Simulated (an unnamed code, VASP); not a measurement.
**One calculation of HgTe, two programs**

```
CELL_PARAMETERS angstrom
3.25564 3.25564 0.00000
-3.25564 3.25564 0.00000
0.00000 0.00000 6.90196
ATOMIC_POSITIONS crystal
Hg 0.00000 0.00000 0.00000
Hg 0.50000 0.50000 0.50000
Te 0.50000 0.00000 0.75000
Te 0.00000 0.50000 0.25000
```

Change from the starting cell: strain along c alone, the other axes held, atoms relaxed: +6.0 %.

Alike in both runs: task single point; functional PBEsol; k mesh 12 × 12 × 8; occupations gaussian, width 0.1 eV; no spin polarisation.

|  | VASP | unnamed code |
| --- | --- | --- |
| version | VASP 6.6.1 | unnamed code |
| potentials or method | VASP PAW PBE potentials, release 64 (Hg, Te) | scalar-relativistic, plane waves, PAW |
| plane-wave cutoff (eV) | 520 | 420 |
| valence electrons in the cell | 36 | 72 |

The unnamed code gave:

| Item | Value |
| --- | --- |
| gap on the k mesh at the Fermi level (eV) | none |
| pressure (GPa) | -2.2 |
| traceless stress, the component that is largest in VASP (GPa) | -0.74 |

Q: Estimate VASP's values.

A: gap on the k mesh at the Fermi level (eV): none; pressure (GPa): -2.1; traceless stress, the component that is largest in VASP (GPa): -0.74.

VASP's potentials were made for PBE, not for PBEsol. A gap of «none» marks a metal or a gap that the smearing closes. The functional is the same, so the differences come from potentials, cutoffs and numerics. VASP's potentials hold 36 valence electrons a cell and the unnamed code's 72, so a difference there can come from the potentials and not from the codes.

Neither program's run includes spin-orbit coupling.

Cost of the runs:

- unnamed code: 77 s of wall time on 1 thread of an Arm Neoverse V2, started by `dft run input.yaml --threads 1 --pin off --max-ram 2560MiB --backend cpu --events-out ev --progress --plain --runs-dir out`.

Each time is that of a single run on a shared host, so it is rough. A time includes anything else that the run computed. The unnamed code was a development build. These times show the scale of the cost.
